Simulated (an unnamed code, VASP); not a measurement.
**One calculation of Sn, two programs**

POSCAR

```
Sn
1.0
   -1.7265390000      1.7755470000      2.3383420000
    1.7265390000     -1.7755470000      2.3383420000
    1.7265390000      1.7755470000     -2.3383420000
Sn
1
Direct
    0.0000000000      0.0000000000      0.0000000000
```

The input INCAR.step1:

```
PREC = Accurate
ENCUT = 520
ISMEAR = 1
SIGMA = 0.1
LREAL = F
LASPH = T
NELM = 100
NBANDS = 13
GGA = PE
ALGO = Normal
EDIFF = 1E-4
LWAVE = T
LCHARG = F
```

INCAR.step2

```
PREC = Accurate
ENCUT = 520
EDIFF = 1E-7
ISMEAR = 1
SIGMA = 0.1
LREAL = F
LASPH = T
NELM = 100
ALGO = Normal
ISIF = 2
LWAVE = F
LCHARG = F
METAGGA = R2SCAN
LMIXTAU = T
NBANDS = 13
ISTART = 1
```

File KPOINTS:

```
Automatic mesh
0
Gamma
  11 11 11
```

Input for the unnamed code:

```yaml
crystal:
  lattice:
    - [-1.726539, 1.775547, 2.338342]
    - [1.726539, -1.775547, 2.338342]
    - [1.726539, 1.775547, -2.338342]
  atoms:
    - { symbol: Sn, position: [0.0, 0.0, 0.0] }
basis:
  ecutwfc: 550.0
kpoints:
  mp_grid:
    grid: [11, 11, 11]
    shift: [0.0, 0.0, 0.0]
hamiltonian:
  xc: r2scan
scf:
  occupations:
    method: methfessel_paxton
    width: 0.1
output:
  forces: true
  stress: true
```

Alike in both runs: task single point; functional r2SCAN; k mesh 11 × 11 × 11; occupations methfessel-paxton of order 1, width 0.1 eV; no spin polarisation.

```csv
,VASP,unnamed code
version,VASP 6.6.1,unnamed code
potentials or method,"VASP PAW PBE potentials, release 64 (Sn_d), cutoff 520 eV","plane waves, PAW"
valence electrons in the cell,14,14
```

```tsv
	VASP	unnamed code	unnamed code less VASP
pressure (GPa)	-2.2	-2.2	+0.02
traceless stress, the component that is largest in VASP (GPa)	-0.99	-0.99	+0.001
```

VASP's potentials were made for PBE, not for r2SCAN.
